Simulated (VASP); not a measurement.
A run of VASP 6.6.1 is set up as follows.

File INCAR:

```
PREC = Accurate ; ENCUT = 500
EDIFF = 1E-6 ; ISMEAR = -1
SIGMA = 0.1 ; LREAL = F
LASPH = T ; NELM = 120
ALGO = Normal ; ISIF = 2
LWAVE = F ; LCHARG = F
GGA = CA ; NBANDS = 14
GGA_COMPAT = F
```

The input KPOINTS:

```
Automatic mesh
0
Gamma
  5 5 5
```

Contents of POSCAR:

```
Bi
1.0
    4.4281130000      0.0000000000      0.0000000000
    0.0000000000      4.4281130000      0.0000000000
    0.0000000000      0.0000000000      4.4281130000
Bi
1
Direct
    0.0000000000      0.0000000000      0.0000000000
```

Potentials or basis: VASP PAW LDA potentials, release 64 (Bi_d).

Launch:

```bash
$ cat potpaw_LDA.64/Bi_d/POTCAR > POTCAR
$ mpirun -np 1 vasp_std > vasp.out
```

Problem. Estimate the pressure.

Solution. -5.1 GPa.

The LDA single point behind this needed 3.7 s (wall time) on one MPI rank of Intel Xeon Platinum 8559C (Emerald Rapids). The host was shared with other jobs, which can slow a run.
